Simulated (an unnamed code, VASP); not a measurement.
**KNb: VASP beside the unnamed code**

```xyz
2
Lattice="0.0000 3.1446 3.1446 3.1446 0.0000 3.1446 3.1446 3.1446 0.0000" Properties=species:S:1:pos:R:3 pbc="T T T"
K     0.0000    0.0000    0.0000
Nb    4.7169    4.7169    4.7169
```

Alike in both runs: task relaxation of cell and atoms; functional PBE; k mesh 16 × 16 × 16; occupations gaussian, width 0.1 eV; no spin polarisation.

```csv
,VASP,unnamed code
version,VASP 6.6.1,unnamed code
potentials or method,"VASP PAW PBE potentials, release 64 (K_sv, Nb_sv)","scalar-relativistic, plane waves, PAW"
plane-wave cutoff (eV),600,420
valence electrons in the cell,22,22
```

|  | VASP | unnamed code | unnamed code less VASP |
| --- | --- | --- | --- |
| gap on the k mesh at the Fermi level, each at its own relaxed structure (eV) | none | none | - |
| relaxed volume (Å³/atom) | 32.70 | 31.10 | -1.605 |
| relaxed length of the cell vector where the two differ most in proportion (Å) | 4.522 | 4.447 | -0.0752 |

A gap of «none» marks a metal or a gap that the smearing closes.

Time and hardware:

- unnamed code: 29 s of wall time on 1 thread of an Intel Xeon Platinum 8488C (Sapphire Rapids), started by `dft run input.yaml --threads 1 --pin off --max-ram 2560MiB --backend cpu --events-out ev --progress --plain --runs-dir out`.

Each time is that of a single run on a host shared with other jobs, which can slow it. The unnamed code's time covers its whole relaxation, of 2 steps. The unnamed code was a development build.
